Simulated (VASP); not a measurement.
Here is a VASP 6.6.1 calculation.

The input INCAR:

```
SYSTEM = TiTeS4
  ALGO = Normal
  EDIFF = 1E-6
  ENCUT = 520
  GGA = PE
  ISIF = 2
  ISMEAR = 0
  ISPIN = 2
  LASPH = .TRUE.
  LCHARG = .FALSE.
  LMAXMIX = 4
  LORBIT = 11
  LREAL = .FALSE.
  LWAVE = .FALSE.
  MAGMOM = 0.89 -0.17 0 0 0 0
  NBANDS = 34
  NELM = 150
  PREC = Accurate
  SIGMA = 0.1
```

File KPOINTS:

```
k-points
0
G
  4 4 4
  0 0 0
```

File POSCAR:

```
TiTeS4
1.0
    0.0000000000      3.7877084325      3.7877084325
    3.7877084325      0.0000000000      3.7877084325
    3.7877084325      3.7877084325      0.0000000000
Ti Te S
1 1 4
Direct
    0.7500000000      0.7500000000      0.7500000000
    0.0000000000      0.0000000000      0.0000000000
    0.3767441562      0.8697675313      0.3767441562
    0.3767441562      0.3767441562      0.8697675313
    0.3767441562      0.3767441562      0.3767441562
    0.8697675313      0.3767441562      0.3767441562
```

Potentials or basis: VASP PAW PBE potentials, release 64 (Ti_sv, Te, S).

Launch:

```bash
$ cat potpaw_PBE.64/Ti_sv/POTCAR potpaw_PBE.64/Te/POTCAR potpaw_PBE.64/S/POTCAR > POTCAR
$ mpirun -np 1 vasp_std > vasp.out
```

(1) What does it give for the pressure?

(2) Predict the net moment.

(3) Predict the largest force.

(4) What does it give for the band gap on the k mesh?

## Answers

(1) -0.3 GPa.

(2) 0.00 μB per cell.

(3) 0.062 eV/Å.

(4) zero (filled and empty bands overlap).

Caveat: spin-orbit coupling is left out, which moves the levels of the heavy elements.

The PBE single point behind this (6 atoms in its input) took 34 s on one MPI rank of AMD EPYC 9R45 (Zen 5). The host was shared with other jobs.
